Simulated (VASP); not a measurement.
# Au (I4/mmm) in VASP: a series of runs, part 2 of 2

VASP 6.6.1.

## 3. Single point, PBEsol (strain +0.0525 x Voigt [0, 1, 0, 0, 0, 0])

Input file INCAR:

```
SYSTEM = Au
PREC = Accurate ; ENCUT = 520
EDIFF = 1E-7 ; ISMEAR = 0
SIGMA = 0.15 ; LREAL = .False.
LASPH = .True. ; NELM = 100
ALGO = Fast ; ISIF = 2
LWAVE = .False. ; LCHARG = .True.
GGA = PS ; LELF = .True.
LVHAR = .True. ; NBANDS = 12
```

Input file KPOINTS:

```
Automatic mesh
0
Gamma
  20 20 20
  0 0 0
```

Input file POSCAR:

```
Au
1.0
   -1.6572690000      1.7442756225      1.6572690000
    1.6572690000     -1.7442756225      1.6572690000
    1.6572690000      1.7442756225     -1.6572690000
Au
1
Direct
    0.0000000000      0.0000000000      0.0000000000
```

Potentials or basis: VASP PAW PBE potentials, release 64 (Au).

The run is started by

```bash
$ cat potpaw_PBE.64/Au/POTCAR > POTCAR
$ mpirun -np 1 vasp_std > vasp.out
```

OUTCAR:

```text
SYSTEM = Au
   PREC = Accurate
   ENCUT = 520
   EDIFF = 1E-7
   ISMEAR = 0
   LREAL = .False.
   LASPH = .True.
   NELM = 100
   ISIF = 2
   GGA = PS

 ion  position               nearest neighbor table
   1  0.000  0.000  0.000-

  LATTYP: Found a body centered tetragonal cell.
 ALAT       =     3.3145380000
 C/A-ratio  =     1.0525000000

  Lattice vectors:

 A1 = (  -1.6572690000,  -1.7442756225,   1.6572690000)
 A2 = (   1.6572690000,  -1.7442756225,  -1.6572690000)
 A3 = (   1.6572690000,   1.7442756225,   1.6572690000)

Analysis of symmetry for initial positions (statically):
=====================================================================
 Subroutine PRICEL returns:
 Original cell was already a primitive cell.

 Routine SETGRP: Setting up the symmetry group for a
 body centered tetragonal supercell.

 Subroutine GETGRP returns: Found 16 space group operations
 (whereof 16 operations were pure point group operations)
 out of a pool of 16 trial point group operations.

The static configuration has the point symmetry D_4h.

Analysis of symmetry for dynamics (positions and initial velocities):
=====================================================================
 Subroutine PRICEL returns:
 Original cell was already a primitive cell.

 Routine SETGRP: Setting up the symmetry group for a
 body centered tetragonal supercell.

 Subroutine GETGRP returns: Found 16 space group operations
 (whereof 16 operations were pure point group operations)
 out of a pool of 16 trial point group operations.

The dynamic configuration has the point symmetry D_4h.

 Subroutine INISYM returns: Found 16 space group operations
 (whereof 16 operations are pure point group operations),
 and found     1 'primitive' translations

----------------------------------------------------------------------------------------

                                     Primitive cell

  volume of cell :      19.1629

  direct lattice vectors                    reciprocal lattice vectors
    -1.657269000  1.744275623  1.657269000     0.000000000  0.286651945  0.301701172
     1.657269000 -1.744275623  1.657269000     0.301701172  0.000000000  0.301701172
     1.657269000  1.744275623 -1.657269000     0.301701172  0.286651945  0.000000000

  length of vectors
     2.921571242  2.921571242  2.921571242     0.416164553  0.426669890  0.416164553

  position of ions in fractional coordinates (direct lattice)
     0.000000000  0.000000000  0.000000000

  ion indices of the primitive-cell ions
   primitive index   ion index
                 1           1

----------------------------------------------------------------------------------------

 KPOINTS: Automatic mesh

Automatic generation of k-mesh.
 Grid dimensions read from file:
 generate k-points for:   20   20   20

 Generating k-lattice:

  Cartesian coordinates                     Fractional coordinates (reciprocal lattice)
     0.000000000  0.014332597  0.015085059     0.050000000  0.000000000  0.000000000
     0.015085059  0.000000000  0.015085059     0.000000000  0.050000000  0.000000000
     0.015085059  0.014332597  0.000000000     0.000000000  0.000000000  0.050000000

  Length of vectors
     0.020808228  0.021333494  0.020808228

  Shift w.r.t. Gamma in fractional coordinates (k-lattice)
     0.000000000  0.000000000  0.000000000

 Subroutine IBZKPT returns following result:
 ===========================================

 Found    641 irreducible k-points:

 Following reciprocal coordinates:
            Coordinates               Weight
  0.000000  0.000000  0.000000      1.000000
  0.050000 -0.000000  0.000000      8.000000
  0.100000 -0.000000  0.000000      8.000000
  0.150000  0.000000  0.000000      8.000000
  0.200000 -0.000000  0.000000      8.000000
  0.250000  0.000000  0.000000      8.000000
[... 16 lines left out ...]
 -0.450000  0.050000 -0.000000     16.000000
 -0.400000  0.050000  0.000000     16.000000
 [... further k-points ...]
   k-points           NKPTS =    641   k-points in BZ     NKDIM =    641   number of bands    NBANDS=     12
   number of dos      NEDOS =    301   number of ions     NIONS =      1
   total plane-waves  NPLWV =  13824
   dimension x,y,z NGX =    24 NGY =   24 NGZ =   24
   dimension x,y,z NGXF=    48 NGYF=   48 NGZF=   48
   ions per type =               1
   NGX,Y,Z   is equivalent  to a cutoff of  13.66, 13.66, 13.66 a.u.
   NGXF,Y,Z  is equivalent  to a cutoff of  27.31, 27.31, 27.31 a.u.
 SYSTEM =  Au
   PREC   = accura    normal or accurate (medium, high low for compatibility)
   ISTART =      0    job   : 0-new  1-cont  2-samecut
   ICHARG =      2    charge: 1-file 2-atom 10-const
   ISPIN  =      1    spin polarized calculation?
   LNONCOLLINEAR =      F non collinear calculations
   LSORBIT =      F    spin-orbit coupling
   LASPH  =      T    aspherical Exc in radial PAW
   ENCUT  =  520.0 eV  38.22 Ry    6.18 a.u.   5.43  5.43  5.43*2*pi/ulx,y,z
   NELM   =    100;   NELMIN=  2; NELMDL= -5     # of ELM steps
   EDIFF  = 0.1E-06   stopping-criterion for ELM
   LREAL  =      F    real-space projection
   EDIFFG = 0.1E-05   stopping-criterion for IOM
   NSW    =      0    number of steps for IOM
   IBRION =     -1    ionic relax: 0-MD 1-quasi-New 2-CG
   NFREE  =      0    steps in history (QN), initial steepest desc. (CG)
   ISIF   =      2    stress and relaxation
   ISYM   =      2    0-nonsym 1-usesym 2-fastsym
   POTIM  = 0.5000    time-step for ionic-motion
   TEBEG  =    0.0;   TEEND  =   0.0 temperature during run
   PSTRESS=    0.0 pullay stress
   NELECT =      11.0000    total number of electrons
   NUPDOWN=      -1.0000    fix difference up-down
   EMIN   =  10.00;   EMAX   =-10.00  energy-range for DOS
   EFERMI =   0.00;   METHOD = LEGACY
   ISMEAR =     0;   SIGMA  =   0.15  broadening in eV -4-tet -1-fermi 0-gaus
   EFERMI_NEDOS =   21; number of points for ismear=-14 and -15
   IALGO  =     68    algorithm
   IMIX   =      4    mixing-type and parameters
     AMIX     =   0.40;   BMIX     =  1.00
     AMIX_MAG =   1.60;   BMIX_MAG =  1.00
  volume/ion in A,a.u.               =      19.16       129.32
  Fermi-wavevector in a.u.,A,eV,Ry     =   1.360563  2.571091 25.186179  1.851132
  Thomas-Fermi vector in A             =   2.487214
   LORBIT       =      0    0 simple, 1 ext, 2 COOP (PROOUT), +10 PAW based schemes
   GGA     = PS    functional components
   LHFCALC =     F    Hartree Fock is set to
   AEXX    =    0.0000 exact exchange contribution
   IVDW    =     0    specifies the selected vdW correction
   LEPSILON=     F    determine dielectric tensor
   LRPA    =     F    only Hartree local field effects (RPA)
 non-spin polarized calculation
 RMM-DIIS sequential band-by-band and
 Gauss-broadening in eV      SIGMA  =   0.15
  energy-cutoff  :      520.00
  volume of cell :       19.16
 maximum number of plane-waves:       539
 NGX is ok and might be reduce to    24

 number of electron      11.0000001 magnetization

 Free energy of the ion-electron system (eV)
  ---------------------------------------------------
  ext. energy  EPLUGINS =         0.00000000
  ---------------------------------------------------
  free energy    TOTEN  =        -3.79561441 eV

  energy without entropy =       -3.79135518  energy(sigma->0) =       -3.79348480

 E-fermi :   7.4763     XC(G=0): -12.2014

 val. band max:        7.4567318731   @ k =   0.4000  -0.4000   0.2500
 cond. band min:       7.4774942493   @ k =  -0.4500   0.4500   0.1000
 fundamental gap:      0.0207623762
 Fermi energy:         7.4762672538

 k-point     1 :       0.0000    0.0000    0.0000
  band No.  band energies     occupation
      1      -1.2878      2.00000
      2       3.1118      2.00000
      3       3.1118      2.00000
      4       3.3791      2.00000
      5       4.6306      2.00000
      6       4.9335      2.00000
      7      23.3530      0.00000
      8      24.1293      0.00000
      9      24.1293      0.00000
     10      28.7833      0.00000
     11      30.1930      0.00000
     12      30.1935      0.00000
[... 331 lines left out ...]
 k-point    24 :      -0.4000    0.0500    0.0000
  band No.  band energies     occupation
      1       1.1904      2.00000
      2       2.5283      2.00000
      3       4.3564      2.00000
      4       4.6201      2.00000
      5       5.0151      2.00000
      6       5.7847      2.00000
      7      13.5649      0.00000
      8      20.4411      0.00000
      9      21.6745      0.00000
     10      27.5556      0.00000
     11      28.0813      0.00000
     12      30.1698      0.00000

 [... further k-points ...]

------------------------ aborting loop because EDIFF is reached ----------------------------------------

  FORCE on cell =-STRESS in cart. coord.  units (eV):
  Direction    XX          YY          ZZ          XY          YZ          ZX
  --------------------------------------------------------------------------------------
  -------------------------------------------------------------------------------------
  Total       -1.7442098     -1.6984243     -1.7442098     -0.0000000      0.0000000      0.0000000
  in kB     -145.8304417   -142.0023945   -145.8304417     -0.0000000      0.0000000      0.0000000
  external PRESSURE =    -144.5544259 kB  Pullay stress =       0.0000000 kB

 VOLUME and BASIS-vectors are now :
 -----------------------------------------------------------------------------
  energy-cutoff  :      520.00
  volume of cell :       19.16
      direct lattice vectors                 reciprocal lattice vectors
    -1.657269000  1.744275623  1.657269000     0.000000000  0.286651945  0.301701172
     1.657269000 -1.744275623  1.657269000     0.301701172  0.000000000  0.301701172
     1.657269000  1.744275623 -1.657269000     0.301701172  0.286651945  0.000000000

 POSITION                                       TOTAL-FORCE (eV/Angst)
 -----------------------------------------------------------------------------------
      0.00000      0.00000      0.00000         0.000000      0.000000      0.000000
 -----------------------------------------------------------------------------------
    total drift:                                0.000000      0.000000      0.000000

  FREE ENERGIE OF THE ION-ELECTRON SYSTEM (eV)
  ---------------------------------------------------
  free  energy   TOTEN  =        -3.7956144089 eV

  energy  without entropy=       -3.7913551819  energy(sigma->0) =       -3.79348480
```

stdout:

```text
POSCAR found type information on POSCAR Au
 POSCAR found :  1 types and       1 ions
 scaLAPACK will be used
 -----------------------------------------------------------------------------
|                                                                             |
|                                                                             |
|     You enforced a specific xc type in the INCAR file but a different       |
|     I HOPE YOU KNOW WHAT YOU ARE DOING!                                     |
|                                                                             |
 -----------------------------------------------------------------------------

 LDA part: xc-table for (Slater+PW92), standard interpolation
 POSCAR, INCAR and KPOINTS ok, starting setup
 FFT: planning ... GRIDC
 FFT: planning ... GRID_SOFT
 FFT: planning ... GRID
 WAVECAR not read
 entering main loop
```

It took 41 s on 1 thread of Intel Xeon 6975P-C (Granite Rapids), shared host; peak memory 0.25 GiB.

What came out:

* Free energy: -3.7956 eV
* Pressure: -14.5 GPa
* Band gap on the k mesh: zero (an odd number of electrons rules out a gap without spin polarisation)

Levels at points of the mesh, in eV from the Fermi level:
```csv
k point,band 4,band 5,band 6,band 7,band 8,band 9
"(0.00, 0.00, 0.00)",-4.10,-2.85,-2.54,15.88,16.65,16.65
"(0.50, 0.00, 0.00)",-2.50,-1.46,-0.32,2.77,12.46,13.40
"(0.00, 0.50, 0.00)",-2.42,-1.40,-0.05,3.14,11.71,12.33
"(0.50, 0.50, 0.50)",-1.71,-1.71,5.21,6.57,6.57,8.21
```

Caveat: the cell differs from its parent crystal (strain +0.0525 x Voigt [0, 1, 0, 0, 0, 0]); the cell stands under tension; the PAW data sets were made with another functional, which shifts forces and pressure a little; spin-orbit coupling is left out, which moves the levels of the heavy elements.

## 4. Single point, PBEsol (strain +0.0600 x Voigt [0, 1, 0, 0, 0, 0])

Input file INCAR:

```
ALGO = Fast
EDIFF = 1E-6
ENCUT = 520
GGA = PS
ISIF = 2
ISMEAR = 0
LASPH = T
LCHARG = T
LELF = T
LREAL = F
LVHAR = T
LWAVE = F
NBANDS = 12
NELM = 80
PREC = Accurate
SIGMA = 0.15
```

Input file KPOINTS:

```
k-points
0
Gamma
  20 20 20
```

Input file POSCAR:

```
Au
1.0
   -1.6572690000      1.7567051400      1.6572690000
    1.6572690000     -1.7567051400      1.6572690000
    1.6572690000      1.7567051400     -1.6572690000
Au
1
Direct
    0.0000000000      0.0000000000      0.0000000000
```

The run is started by

```bash
$ cat potpaw_PBE.64/Au/POTCAR > POTCAR
$ mpirun -np 1 vasp_std > vasp.out
```

Wall time 37 s (1 thread of Intel Xeon 6975P-C (Granite Rapids), shared host); peak memory 0.26 GiB.

The run converged. Its results:

* Free energy: -3.7834 eV
* Pressure: -15.0 GPa
* Band gap on the k mesh: zero (an odd number of electrons rules out a gap without spin polarisation)

Stress tensor (GPa, compression positive):
```
-15.12   0.00   0.00
  0.00 -14.71   0.00
  0.00   0.00 -15.12
```

Levels at points of the mesh, in eV from the Fermi level:
```tsv
k point	band 4	band 5	band 6	band 7	band 8	band 9
(0.00, 0.00, 0.00)	-4.04	-2.85	-2.52	15.81	16.68	16.68
(0.50, 0.00, 0.00)	-2.48	-1.47	-0.30	2.72	12.49	13.41
(0.00, 0.50, 0.00)	-2.39	-1.39	0.00	3.13	11.64	12.19
(0.50, 0.50, 0.50)	-1.70	-1.70	5.09	6.62	6.62	8.10
```

Caveat: the cell differs from its parent crystal (strain +0.0600 x Voigt [0, 1, 0, 0, 0, 0]); the cell stands under tension; the PAW data sets were made with another functional, which shifts forces and pressure a little; spin-orbit coupling is left out, which moves the levels of the heavy elements.

## 5. Single point, PBEsol (strain -0.0600 x Voigt [0, 1, 0, 0, 0, 0])

Input file INCAR:

```
SYSTEM = Au
PREC = Accurate
ENCUT = 520
EDIFF = 1E-6
ISMEAR = 0
SIGMA = 0.15
LREAL = .FALSE.
LASPH = .TRUE.
NELM = 60
ALGO = Fast
ISIF = 2
LWAVE = .FALSE.
LCHARG = .FALSE.
GGA = PS
NBANDS = 12
```

Input file KPOINTS:

```
regular mesh
0
G
  20 20 20
  0 0 0
```

Input file POSCAR:

```
Au
1.0
   -1.6572690000      1.5578328600      1.6572690000
    1.6572690000     -1.5578328600      1.6572690000
    1.6572690000      1.5578328600     -1.6572690000
Au
1
Direct
    0.0000000000      0.0000000000      0.0000000000
```

The run is started by

```bash
$ cat potpaw_PBE.64/Au/POTCAR > POTCAR
$ mpirun -np 1 vasp_std > vasp.out
```

It took 35 s on 1 thread of Intel Xeon 6975P-C (Granite Rapids), shared host; peak memory 0.24 GiB.

Results (log left out):

* Free energy: -3.9058 eV
* Pressure: -0.9 GPa
* Band gap on the k mesh: zero (an odd number of electrons rules out a gap without spin polarisation)

Stress tensor (GPa, compression positive):
```
-0.66  0.00  0.00
 0.00 -1.31  0.00
 0.00  0.00 -0.66
```

Levels at points of the mesh, in eV from the Fermi level:
| k point | band 3 | band 4 | band 5 | band 6 | band 7 | band 8 | band 9 | band 10 |
| --- | --- | --- | --- | --- | --- | --- | --- | --- |
| (0.00, 0.00, 0.00) | -4.72 | -4.72 | -3.23 | -2.72 | 16.08 | 16.08 | 17.26 | 23.55 |
| (0.50, 0.00, 0.00) | -3.06 | -2.51 | -1.40 | -0.58 | 3.68 | 12.04 | 13.35 | 21.11 |
| (0.00, 0.50, 0.00) | -3.44 | -2.88 | -1.46 | -0.95 | 3.16 | 12.91 | 14.81 | 21.89 |
| (0.50, 0.50, 0.50) | -1.83 | -1.83 | -1.69 | 5.62 | 5.62 | 7.45 | 9.46 | 15.28 |

Caveat: the cell differs from its parent crystal (strain -0.0600 x Voigt [0, 1, 0, 0, 0, 0]); the PAW data sets were made with another functional, which shifts forces and pressure a little; spin-orbit coupling is left out, which moves the levels of the heavy elements.

## 6. Overview

```csv
cell,further INCAR settings,gap on the mesh (eV),pressure (GPa)
"a = 2.914 Å, angles 110.7, 107.1, 110.7°, 1 atom",ALGO = Fast; EDIFF = 1e-07; NBANDS = 12,none,-13.9
"a = 2.922 Å, angles 110.9, 106.7, 110.9°, 1 atom",ALGO = Fast; EDIFF = 1e-07; NBANDS = 12,none,-14.5
"a = 2.929 Å, angles 111.1, 106.3, 111.1°, 1 atom",ALGO = Fast; EDIFF = 1e-06; NBANDS = 12,none,-15.0
"a = 2.814 Å, angles 107.8, 112.8, 107.8°, 1 atom",ALGO = Fast; EDIFF = 1e-06; NBANDS = 12,none,-0.9
```

Alike in all rows: task single point; level PBEsol; potentials or basis VASP PAW PBE potentials, release 64 (Au); no spin polarisation; k mesh 20 × 20 × 20; cutoff (eV) 520; smearing gaussian 0.15 eV.

Caveats: the PAW data sets were made with another functional, which shifts forces and pressure a little; spin-orbit coupling is left out, which moves the levels of the heavy elements; the cell stands under tension (at least some runs).

Total energies depend on the potentials used, so only differences within one code and one set of settings carry meaning.

The gap in the log of VASP goes by the Fermi energy; the results here count the filled bands.